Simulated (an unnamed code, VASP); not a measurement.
**Two plane-wave programs on Si**

File INCAR:

```
SYSTEM = Si
PREC = Accurate
ENCUT = 520
EDIFF = 1E-6
ISMEAR = -1
SIGMA = 0.1
LREAL = .False.
LASPH = .True.
NELM = 60
ALGO = Normal
ISIF = 2
LWAVE = .False.
LCHARG = .True.
GGA = RP
LELF = .True.
LVHAR = .True.
NBANDS = 11
```

KPOINTS

```
Automatic mesh
0
Gamma
  15 15 10
  0 0 0
```

File POSCAR:

```
Si
1.0
   -2.3786684103      2.3797434882      1.3184590659
    2.3797434882     -2.3786684103      1.3184590659
    2.3812301622      2.3812301622     -1.3164900588
Si
2
Direct
    0.9999999129      0.0000000871      0.0000000000
    0.7500000871      0.2499999129      0.5000000000
```

Input for the unnamed code:

```yaml
crystal:
  lattice:
    - [-2.3786684103, 2.3797434882, 1.3184590659]
    - [2.3797434882, -2.3786684103, 1.3184590659]
    - [2.3812301622, 2.3812301622, -1.3164900588]
  atoms:
    - { symbol: Si, position: [0.9999999129, 8.71e-08, 0.0] }
    - { symbol: Si, position: [0.7500000871, 0.2499999129, 0.5] }
hamiltonian:
  xc: rpbe
  pseudopotentials:
    kind: paw
    paw:
      Si: "pseudopotentials/Si.paw"
basis:
  ecutwfc: 420
  fft_grid_basis: typed
kpoints:
  mp_grid: { grid: [15, 15, 10], shift: [0, 0, 0] }
magnetization:
  spin_polarized: false
scf:
  occupations: { method: fermi_dirac, width: 0.1 }
  lower_state_search: "off"
output:
  stress: true
```

Alike in both runs: task single point; functional RPBE; k mesh 15 × 15 × 10; occupations fermi-dirac, width 0.1 eV; no spin polarisation.

|  | VASP | unnamed code |
| --- | --- | --- |
| version | VASP 6.6.1 | unnamed code |
| potentials or method | VASP PAW PBE potentials, release 64 (Si) | plane waves (420 eV) with PAW, scalar-relativistic |
| plane-wave cutoff (eV) | 520 | 420 |
| valence electrons in the cell | 8 | 8 |

```csv
,VASP,unnamed code,unnamed code less VASP
pressure (GPa),4.3,4.7,+0.40
"traceless stress, the component that is largest in VASP (GPa)",-0.27,-0.27,-0.009
```

VASP's potentials were made for PBE, not for RPBE.

Cost of the runs:

|  | unnamed code | VASP |
| --- | --- | --- |
| wall time | 7.2 s | not given |
| run on | 2 threads | 1 core |
| processor | Arm Neoverse N1 | Intel Xeon 6975P-C (Granite Rapids) |
| launch command | not recorded | `mpirun -np 1 vasp_std > vasp.out` |

Each time is that of a single run on a shared host, so it is rough. A time includes anything else that the run computed. The unnamed code was a development build.
